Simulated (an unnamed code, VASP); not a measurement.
As: VASP beside the unnamed code

```
As
1.0
     3.72788    0.00000    0.00000
    -1.86394    3.22844    0.00000
     0.00000    0.00000    8.96873
As
4
Direct
  0.00000 0.00000 0.77758
  0.00000 0.00000 0.22242
  0.33333 0.66667 0.62968
  0.66667 0.33333 0.37032
```

Alike in both runs: task relaxation of cell and atoms; functional PBE; k mesh 12 × 12 × 4; occupations gaussian, width 0.01 eV; no spin polarisation.

```csv
,VASP,unnamed code
version,VASP 6.6.1,unnamed code
potentials or method,"VASP PAW PBE potentials, release 64 (As), cutoff 600 eV","scalar-relativistic, plane waves, PAW"
valence electrons in the cell,20,60
```

|  | VASP | unnamed code | unnamed code less VASP |
| --- | --- | --- | --- |
| gap on the k mesh at the Fermi level, each at its own relaxed structure (eV) | 1.30 | 1.34 | +0.039 |
| relaxed volume (Å³/atom) | 33.77 | 33.91 | +0.137 |
| relaxed cell length with the largest relative difference (Å) | 11.957 | 12.029 | +0.0719 |

VASP's potentials hold 20 valence electrons a cell and the unnamed code's 60, so a difference there can come from the potentials and not from the codes.

Noted on VASP's run: the volume moved by over 15 %.

How long it took:

- unnamed code: 8.4 min of wall time on 1 thread of an Arm Neoverse V1, started by `dft run input.yaml --threads 1 --pin off --max-ram 2560MiB --backend cpu --events-out ev --progress --plain --runs-dir out`.

Each time is that of a single run on a shared host, so it is rough. The unnamed code's time covers its whole relaxation, of 27 steps. The unnamed code was a development build. These times show the scale of the cost.
